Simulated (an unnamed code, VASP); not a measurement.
## Co: VASP beside the unnamed code

INCAR

```
  PREC = Accurate
  ENCUT = 520
  EDIFF = 1E-6
  ISMEAR = 0
  SIGMA = 0.05
  LREAL = False
  LASPH = True
  NELM = 150
  ALGO = Fast
  ISIF = 2
  LWAVE = False
  LCHARG = True
  LNONCOLLINEAR = True
  MAGMOM = 0 0 1.93
  LORBIT = 11
  LSORBIT = True
  GGA_COMPAT = False
  LORBMOM = True
  LMAXMIX = 4
  GGA = PE
  LVHAR = True
  NBANDS = 20
```

KPOINTS

```
regular mesh
0
Gamma
  20 20 20
```

POSCAR

```
Co
1.0
   -1.4048393734      1.4048393734      1.4048393734
    1.4048393734     -1.4048393734      1.4048393734
    1.4048393734      1.4048393734     -1.4048393734
Co
1
Direct
    0.0000000000      0.0000000000      0.0000000000
```

Input for the unnamed code:

```yaml
crystal:
  lattice:
    - [-1.4048393734, 1.4048393734, 1.4048393734]
    - [1.4048393734, -1.4048393734, 1.4048393734]
    - [1.4048393734, 1.4048393734, -1.4048393734]
  atoms:
    - { symbol: Co, position: [0.0, 0.0, 0.0], spin: 1.93, spin_axis: [0.0, 0.0, 1.0] }
basis:
  ecutwfc: 420
  ecutrho_ratio: 4
kpoints:
  mp_grid: { grid: [20, 20, 20] }
  band_path:
    path:
      - [[0.0, 0.0, 0.0], [0.5, -0.5, 0.5], [0.0, 0.0, 0.5], [0.0, 0.0, 0.0], [0.25, 0.25, 0.25], [0.5, -0.5, 0.5]]
      - [[0.25, 0.25, 0.25], [0.0, 0.0, 0.5]]
    npoints: 10
hamiltonian:
  xc: pbe
scf:
  occupations: { method: gaussian, width: 0.05 }
  lower_state_search: "off"
  n_extra_bands: 21
output:
  forces: true
  stress: true
  eigenvalues: true
  populations: true
  dos: { projected: true, de: 0.02, nscf_kmesh: { grid: [30, 30, 30] } }
  bader: true
magnetization:
  noncollinear: true
  spin_orbit: true
checkpoint:
  read: start.run
  write: ck
  compress: false
  write_wavefunctions: false
  write_every: 100000
```

Alike in both runs: task single point; functional PBE; k mesh 20 × 20 × 20; occupations gaussian, width 0.05 eV; non-collinear spin, spin-orbit coupling.

```csv
,VASP,unnamed code
version,VASP 6.6.1,unnamed code
potentials or method,"VASP PAW PBE potentials, release 64 (Co)","plane waves, PAW"
plane-wave cutoff (eV),520,420
valence electrons in the cell,9,17
```

The unnamed code gave:

```
pressure (GPa)           : 0.0
net moment per atom (μB) : 1.74
```

Task: Estimate VASP's values.

Result: Pressure (GPa): -1.0; net moment per atom (μB): 1.72.

VASP's potentials hold 9 valence electrons a cell and the unnamed code's 17, so a difference there can come from the potentials and not from the codes. The unnamed code's warnings: stress scf threshold loose.
